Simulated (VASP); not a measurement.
Wanted: the native input for a VASP 6.6.1 run.

| Property | Result |
| --- | --- |
| Task | single point |
| Functional | PBEsol |
| Potentials or basis | VASP PAW PBE potentials, release 64 (Si, O) |
| Cutoff | 600 eV |
| k mesh | 6 × 6 × 4 |
| Occupations | fermi-dirac, width 0.03 eV |
| Spin | no spin polarisation |
| Dipole correction | no |
| Further INCAR settings | ALGO = Normal; EDIFF = 1e-06; NBANDS = 34 |

The structure of SiO2 lies in POSCAR:

```
SiO2
1.0
    4.9482148882      0.0000000000      0.0000000000
   -2.4741074441      4.2852797965      0.0000000000
    0.0000000000      0.0000000000      5.4415136987
Si O
3 6
Direct
    0.5296092980      0.5296092980      0.0000000000
    0.0000000000      0.4703907020      0.6666666667
    0.4703907020      0.0000000000      0.3333333333
    0.2668722275      0.4125402057      0.7855790563
    0.5874597943      0.8543320218      0.1189123897
    0.1456679782      0.7331277725      0.4522457230
    0.4125402057      0.2668722275      0.2144209437
    0.7331277725      0.1456679782      0.5477542770
    0.8543320218      0.5874597943      0.8810876103
```

The input as run:

INCAR

```
SYSTEM = SiO2
ALGO = Normal
EDIFF = 1E-6
ENCUT = 600
GGA = PS
GGA_COMPAT = .False.
ISIF = 2
ISMEAR = -1
LASPH = .True.
LCHARG = .False.
LREAL = .False.
LWAVE = .False.
NBANDS = 34
NELM = 120
PREC = Accurate
SIGMA = 0.03
```

KPOINTS

```
k-points
0
Gamma
  6 6 4
  0 0 0
```

Potentials or basis: VASP PAW PBE potentials, release 64 (Si, O).

Launch:

```console
$ cat potpaw_PBE.64/Si/POTCAR potpaw_PBE.64/O/POTCAR > POTCAR
$ mpirun -np 1 vasp_std > vasp.out
```

It gave:

* Pressure: 0.4 GPa
* Largest force: 0.018 eV/Å
* Band gap on the k mesh: 5.72 eV (least direct gap 6.04 eV)

Caveat: the PAW data sets were made with another functional, which shifts forces and pressure a little.

Wall time 4.1 min on 1 thread of Oxide Virtual Turin-like Processor, with other jobs on the host, peak memory 0.26 GiB.
